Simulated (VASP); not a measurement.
# ZrRh2 (P2/m) in VASP: a series of runs, part 2 of 2

VASP 6.6.1. Earlier steps stand in the parts before.

**3. Single point, PBE**

The input, INCAR:

```
ALGO = Fast
EDIFF = 1E-7
ENCUT = 520
GGA = PE
ISIF = 2
ISMEAR = 0
LASPH = True
LCHARG = False
LREAL = False
LWAVE = False
NBANDS = 96
NELM = 80
PREC = Accurate
SIGMA = 0.1
```

The input, KPOINTS:

```
k-points
0
Gamma
  4 4 2
```

The input, POSCAR:

```
ZrRh2
1.0
    5.6522916888      0.0000000000     -0.0202740294
    0.0000000000      4.1105498520      0.0000000000
   -1.9999979410      0.0000000000      8.4381867411
Zr Rh
4 8
Direct
    0.0000000000      0.5000000000      0.0000000000
    0.0000000000      0.0000000000      0.5000000000
    0.4041593276      0.5000000000      0.6909519624
    0.5958406724      0.5000000000      0.3090480376
    0.6935228800      0.0000000000      0.8343000268
    0.8085887518      0.0000000000      0.1710715247
    0.8699904343      0.5000000000      0.6552712726
    0.3064771200      0.0000000000      0.1656999732
    0.1914112482      0.0000000000      0.8289284753
    0.5000000000      0.0000000000      0.5000000000
    0.5000000000      0.5000000000      0.0000000000
    0.1300095657      0.5000000000      0.3447287274
```

Potentials or basis: VASP PAW PBE potentials, release 64 (Zr_sv, Rh_pv).

Launch:

```
$ cat potpaw_PBE.64/Zr_sv/POTCAR potpaw_PBE.64/Rh_pv/POTCAR > POTCAR
$ mpirun -np 1 vasp_std > vasp.out
```

OUTCAR:

```text
EDIFF = 1E-7
   ENCUT = 520
   GGA = PE
   ISIF = 2
   ISMEAR = 0
   LASPH = True
   LREAL = False
   NELM = 80
   PREC = Accurate

 ion  position               nearest neighbor table
   1  0.000  0.500  0.000-  11 2.83  11 2.83   5 2.85   5 2.85   8 2.85   8 2.85   6 2.89   6 2.89
                             9 2.89   9 2.89  12 2.91   7 2.91   3 3.78   4 3.78
   2  0.000  0.000  0.500-   7 2.65  12 2.65   7 2.65  12 2.65   9 2.80   6 2.80  10 2.83  10 2.83
                             4 3.23   4 3.23   3 3.23   3 3.23
   3  0.404  0.500  0.691-  11 2.61   7 2.72   5 2.74   5 2.74  10 2.77  10 2.77   9 2.79   9 2.79
                             7 2.96  12 3.04   2 3.23   2 3.23   4 3.72   1 3.78
   4  0.596  0.500  0.309-  11 2.61  12 2.72   8 2.74   8 2.74  10 2.77  10 2.77   6 2.79   6 2.79
                            12 2.96   7 3.04   2 3.23   2 3.23   3 3.72   1 3.78
   5  0.694  0.000  0.834-   3 2.74   3 2.74   9 2.83   9 2.83   6 2.84  10 2.85   1 2.85   1 2.85
                            11 2.87  11 2.87   7 2.89   7 2.89
   6  0.809  0.000  0.171-   4 2.79   4 2.79   2 2.80   8 2.83   8 2.83   5 2.84  11 2.87  11 2.87
                             1 2.89   1 2.89  12 2.92  12 2.92
   7  0.870  0.500  0.655-   2 2.65   2 2.65   3 2.72   5 2.89   5 2.89   1 2.91   9 2.92   9 2.92
                             3 2.96  10 3.02  10 3.02   4 3.04  12 3.36
   8  0.306  0.000  0.166-   4 2.74   4 2.74   6 2.83   6 2.83   9 2.84  10 2.85   1 2.85   1 2.85
                            11 2.87  11 2.87  12 2.89  12 2.89
   9  0.191  0.000  0.829-   3 2.79   3 2.79   2 2.80   5 2.83   5 2.83   8 2.84  11 2.87  11 2.87
                             1 2.89   1 2.89   7 2.92   7 2.92
  10  0.500  0.000  0.500-   3 2.77   4 2.77   3 2.77   4 2.77   2 2.83   2 2.83   8 2.85   5 2.85
                            12 3.02   7 3.02  12 3.02   7 3.02
  11  0.500  0.500  0.000-   3 2.61   4 2.61   1 2.83   1 2.83   8 2.87   5 2.87   8 2.87   5 2.87
                             6 2.87   9 2.87   9 2.87   6 2.87
  12  0.130  0.500  0.345-   2 2.65   2 2.65   4 2.72   8 2.89   8 2.89   1 2.91   6 2.92   6 2.92
                             4 2.96  10 3.02  10 3.02   3 3.04   7 3.36

  LATTYP: Found a simple monoclinic cell.
 ALAT       =     5.6523280488
 B/A-ratio  =     0.7272312959
[... 184 lines left out ...]
 maximum number of plane-waves:      5297
   NGX = 21   NGY = 15   NGZ = 33

 number of electron     168.0000010 magnetization

 Free energy of the ion-electron system (eV)
  ---------------------------------------------------
  ext. energy  EPLUGINS =         0.00000000
  ---------------------------------------------------
  free energy    TOTEN  =      -101.06793580 eV

  energy without entropy =     -101.01816919  energy(sigma->0) =     -101.04305249

 E-fermi :  10.6892     XC(G=0): -12.8974

 val. band max:       10.6658131582   @ k =   0.0000   0.0000   0.0000
 cond. band min:      10.6976904252   @ k =   0.5000   0.5000   0.5000
 fundamental gap:      0.0318772671
 Fermi energy:        10.6892416124

 k-point     1 :       0.0000    0.0000    0.0000
  band No.  band energies     occupation
      1     -38.1292      2.00000
      2     -38.0370      2.00000
      3     -38.0098      2.00000
      4     -37.9740      2.00000
      5     -35.5817      2.00000
      6     -35.5378      2.00000
[... 1771 lines left out ...]
     95      13.0266      0.00000
     96      13.0873      0.00000

------------------------ aborting loop because EDIFF is reached ----------------------------------------

  FORCE on cell =-STRESS in cart. coord.  units (eV):
  Direction    XX          YY          ZZ          XY          YZ          ZX
  --------------------------------------------------------------------------------------
  -------------------------------------------------------------------------------------
  Total       -0.2395722     -0.0605186     -0.0519906      0.0000000      0.0000000     -0.0210626
  in kB       -1.9594888     -0.4949888     -0.4252374      0.0000000      0.0000000     -0.1722736
  external PRESSURE =      -0.9599050 kB  Pullay stress =       0.0000000 kB

 VOLUME and BASIS-vectors are now :
 -----------------------------------------------------------------------------
  energy-cutoff  :      520.00
  volume of cell :      195.89
      direct lattice vectors                 reciprocal lattice vectors
     5.652291689  0.000000000 -0.020274029     0.177069927  0.000000000  0.041968672
     0.000000000  4.110549852  0.000000000     0.000000000  0.243276456  0.000000000
    -1.999997941  0.000000000  8.438186741     0.000425437  0.000000000  0.118609709

 POSITION                                       TOTAL-FORCE (eV/Angst)
 -----------------------------------------------------------------------------------
      0.00000      2.05527      0.00000        -0.000000      0.000000     -0.000000
     -1.00000      0.00000      4.21909        -0.000000      0.000000     -0.000000
      0.90252      2.05527      5.82219        -0.011398      0.000000     -0.024427
      2.74977      2.05527      2.59572         0.011398      0.000000      0.024427
      2.25140      0.00000      7.02592        -0.000060      0.000000     -0.001104
      4.22824      0.00000      1.42714         0.007010      0.000000     -0.012729
      3.60690      2.05527      5.51166        -0.003116      0.000000      0.013463
      1.40090      0.00000      1.39199         0.000060      0.000000      0.001104
     -0.57594      0.00000      6.99077        -0.007010      0.000000      0.012729
      1.82615      0.00000      4.20896        -0.000000      0.000000     -0.000000
      2.82615      2.05527     -0.01014        -0.000000      0.000000     -0.000000
      0.04540      2.05527      2.90625         0.003116     -0.000000     -0.013463
 -----------------------------------------------------------------------------------
    total drift:                               -0.000000     -0.000000      0.000000

  FREE ENERGIE OF THE ION-ELECTRON SYSTEM (eV)
  ---------------------------------------------------
  free  energy   TOTEN  =      -101.0679358039 eV

  energy  without entropy=     -101.0181691853  energy(sigma->0) =     -101.04305249
```

OSZICAR:

```text
N       E                     dE             d eps       ncg     rms          rms(c)
DAV:   1     0.225468540593E+04    0.22547E+04   -0.10016E+05  3592   0.194E+03
DAV:   2     0.327933295213E+02   -0.22219E+04   -0.21771E+04  3600   0.612E+02
DAV:   3    -0.959099115587E+02   -0.12870E+03   -0.12506E+03  5008   0.132E+02
[... 16 lines left out ...]
RMM:  20    -0.101067934760E+03   -0.10783E-05   -0.85238E-06  4828   0.620E-03    0.140E-03
RMM:  21    -0.101067935318E+03   -0.55802E-06   -0.31236E-06  3551   0.417E-03    0.578E-04
RMM:  22    -0.101067935527E+03   -0.20967E-06   -0.20259E-06  3623   0.366E-03    0.403E-04
RMM:  23    -0.101067935767E+03   -0.23952E-06   -0.14951E-06  3589   0.329E-03    0.258E-04
RMM:  24    -0.101067935804E+03   -0.37093E-07   -0.80816E-07  3269   0.284E-03
   1 F= -.10106794E+03 E0= -.10104305E+03  d E =-.497666E-01
```

It took 10 min on 1 thread of Intel Xeon Platinum 8488C (Sapphire Rapids), shared host; peak memory 0.41 GiB.

What came out:

* Free energy: -101.0679 eV
* Pressure: -0.1 GPa
* Largest force: 0.027 eV/Å
* Band gap on the k mesh: zero (bands 84 and 85 overlap by 1.08 eV)

Forces in eV/Å, atoms in the order of the input:
```
Zr   0.000  0.000  0.000
Zr   0.000  0.000  0.000
Zr  -0.011  0.000 -0.024
Zr   0.011  0.000  0.024
Rh   0.000  0.000 -0.001
Rh   0.007  0.000 -0.013
Rh  -0.003  0.000  0.013
Rh   0.000  0.000  0.001
Rh  -0.007  0.000  0.013
Rh   0.000  0.000  0.000
Rh   0.000  0.000  0.000
Rh   0.003  0.000 -0.013
```

Caveat: the k points lie up to 0.38 Å⁻¹ apart, too coarse for converged energies and pressures of a metal.

The gap in the log of VASP goes by the Fermi energy; the results here count the filled bands.